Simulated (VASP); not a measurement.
Here is a VASP 6.6.1 calculation.

INCAR

```
SYSTEM = PtSe2
ALGO = Normal
DIPOL = 0.5 0.5 0.423
EDIFF = 1E-6
ENCUT = 400
GGA = PE
GGA_COMPAT = .False.
IDIPOL = 3
ISIF = 2
ISMEAR = 0
IVDW = 12
LASPH = .True.
LCHARG = .True.
LDIPOL = .True.
LELF = .True.
LREAL = .False.
LVACPOTAV = .True.
LVHAR = .True.
LWAVE = .False.
NBANDS = 43
NELM = 120
NELMDL = -8
PREC = Accurate
SIGMA = 0.04
```

File KPOINTS:

```
k-points
0
Gamma
  6 6 1
  0 0 0
```

POSCAR

```
PtSe2
1.0
    5.5571019722      3.2083943196      0.0000000000
   -5.5571019722      3.2083943196      0.0000000000
    0.0000000000      0.0000000000     20.8200000000
Se Pt
6 3
Direct
    0.3333330000      0.3333330000      0.3589272735
    0.6689143663      1.0077930098      0.3589303551
   -0.0055111337      0.6688808200      0.3589375138
    0.3306229524      0.9973313780      0.4860776704
    0.6612734699      0.6716259748      0.4860935783
    0.0048504380      0.3410253802      0.4860936784
   -0.0011032351      0.0033314747      0.4232020498
    0.3322436875      0.6699960573      0.4208988696
    0.6656032466      0.3366633292      0.4238108858
```

Potentials or basis: VASP PAW PBE potentials, release 64 (Se, Pt).

Run with:

```sh
$ cat potpaw_PBE.64/Se/POTCAR potpaw_PBE.64/Pt/POTCAR > POTCAR
$ mpirun -np 1 vasp_std > vasp.out
```

(1) Estimate the band gap on the k mesh.

(2) What does it give for the dispersion energy per atom?

Results:

(1) 1.43 eV.

(2) -0.299 eV.

Caveat: spin-orbit coupling is left out, which moves the levels of the heavy elements.

The PBE+D3(BJ) single point behind this (9 atoms in its input) took 18 min on one MPI rank of Intel Xeon 8259CL. The host was shared, so the time is rough.
